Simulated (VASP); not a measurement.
A run of VASP 6.6.1 is set up as follows.

INCAR

```
PREC     = Accurate       # precision mode
ENCUT    = 520            # plane-wave cutoff, eV
EDIFF    = 1E-6           # SCF threshold, eV
ISMEAR   = 0              # smearing method
SIGMA    = 0.1            # smearing width, eV
LREAL    = False          # projectors in reciprocal space
LASPH    = True           # aspherical terms in the spheres
NELM     = 120            # most SCF steps
ALGO     = Normal         # electronic algorithm
ISIF     = 2              # what is computed and relaxed
LWAVE    = False          # write WAVECAR
LCHARG   = False          # write CHGCAR
LDIPOL   = True         
IDIPOL   = 3            
DIPOL    = 0.5 0.5 0.500
GGA      = PE             # functional
IVDW     = 12             # dispersion correction
NBANDS   = 18             # bands
GGA_COMPAT= False        
NELMDL   = -8
```

The input KPOINTS:

```
regular mesh
0
Gamma
  6 6 1
```

Contents of POSCAR:

```
HfO2
1.0
    3.2425800000      0.0000000000      0.0000000000
   -1.6212900000      2.8081566538      0.0000000000
    0.0000000000      0.0000000000     32.0000000000
Hf O
1 2
Direct
    0.0000000000      0.0000000000      0.5000000000
    0.3333333333      0.6666666667      0.5429723452
    0.6666666667      0.3333333333      0.4570276548
```

Potentials or basis: VASP PAW PBE potentials, release 64 (Hf_pv, O).

Run with:

```sh
$ cat potpaw_PBE.64/Hf_pv/POTCAR potpaw_PBE.64/O/POTCAR > POTCAR
$ mpirun -np 1 vasp_std > vasp.out
```

Task: What does it give for the largest force?

Result: 5.301 eV/Å.

Task: What does it give for the band gap on the k mesh?

Result: 2.47 eV, indirect (least direct gap 2.89 eV).

Forces on the atoms (eV/Å):
```
Hf   0.000  0.000  0.000
O    0.000  0.000 -5.301
O    0.000  0.000  5.301
```

Caveat: spin-orbit coupling is left out, which moves the levels of the heavy elements.

Timing: the PBE+D3(BJ) single point behind this (3 atoms in its input) took 43 s (wall time) on one MPI rank of Intel Xeon 6975P-C (Granite Rapids). The host was shared, so the time is rough.
